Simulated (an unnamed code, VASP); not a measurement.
# ZnO: VASP beside the unnamed code

Contents of INCAR:

```
SYSTEM = ZnO
PREC = Accurate ; ENCUT = 520
EDIFF = 1E-6 ; ISMEAR = 0
SIGMA = 0.05 ; LREAL = .FALSE.
LASPH = .TRUE. ; NELM = 120
ALGO = Normal ; ISIF = 2
LWAVE = .FALSE. ; LCHARG = .FALSE.
LDIPOL = .TRUE. ; IDIPOL = 3
DIPOL = 0.5 0.5 0.391 ; GGA = PE
IVDW = 12 ; NBANDS = 26
GGA_COMPAT = .FALSE. ; NELMDL = -8
```

The input KPOINTS:

```
regular mesh
0
G
  9 9 1
  0 0 0
```

The input POSCAR:

```
ZnO
1.0
    3.2718507611      0.0000000000      0.0000000000
   -1.6359253806      2.8335058765      0.0000000000
    0.0000000000      0.0000000000     17.5000000000
Zn O
2 2
Direct
    0.3333333333      0.6666666667      0.2571428571
    0.3333333333      0.6666666667      0.5257142857
    0.6666666667      0.3333333333      0.2571428571
    0.6666666667      0.3333333333      0.5257142857
```

Input for the unnamed code:

```yaml
crystal:
  lattice:
    - [3.2718507611, 0.0, 0.0]
    - [-1.6359253806, 2.8335058765, 0.0]
    - [0.0, 0.0, 17.5]
  atoms:
    - { symbol: Zn, position: [0.3333333333, 0.6666666667, 0.2571428571] }
    - { symbol: O, position: [0.6666666667, 0.3333333333, 0.2571428571] }
    - { symbol: Zn, position: [0.3333333333, 0.6666666667, 0.5257142857] }
    - { symbol: O, position: [0.6666666667, 0.3333333333, 0.5257142857] }
basis:
  ecutwfc: 420
kpoints:
  mp_grid: { grid: [9, 9, 1] }
hamiltonian:
  xc: pbe
  pseudopotentials: { kind: paw, paw: { folder: soft_1 } }
  dispersion: d3bj
scf:
  occupations: { method: gaussian, width: 0.05 }
output:
  forces: true
  eigenvalues: true
  write_density: true
  write_potential: true
  elf: true
  volumetric_format: npy
efield:
  axis: 3
  dipole_correction: true
  ramp_width: 0.04
```

Alike in both runs: task single point; functional PBE; dispersion D3(BJ); k mesh 9 × 9 × 1; occupations gaussian, width 0.05 eV; no spin polarisation.

|  | VASP | unnamed code |
| --- | --- | --- |
| version | VASP 6.6.1 | unnamed code |
| potentials or method | VASP PAW PBE potentials, release 64 (Zn, O), cutoff 520 eV | scalar-relativistic, plane waves, PAW |
| valence electrons in the cell | 36 | 36 |

```csv
,VASP,unnamed code,unnamed code less VASP
gap on the k mesh at the Fermi level (eV),1.42,1.41,-0.009
least direct gap on the mesh (eV),1.42,1.41,-0.009
rms of the force components (eV/Å),0.017,0.017,-0.0004
```

The unnamed code's warnings: xc potential rough in thin density.

Cost of the runs:

|  | VASP | unnamed code |
| --- | --- | --- |
| wall time | not given | 4 s |
| run on | 1 core | 1 thread |
| processor | Intel Xeon Platinum 8259CL (Skylake/Cascade Lake) | AMD EPYC 7R43 (Zen 3) |
| launch command | `mpirun -np 1 vasp_std > vasp.out` | `dft run input.yaml --threads 1 --pin off --max-ram 3072MiB --backend cpu --events-out ev --progress --plain --runs-dir out` |

Each run was timed once on a host shared with other jobs, which can slow it. A run may also have computed things that aren't shown. The unnamed code was a development build. These times show the scale of the cost.
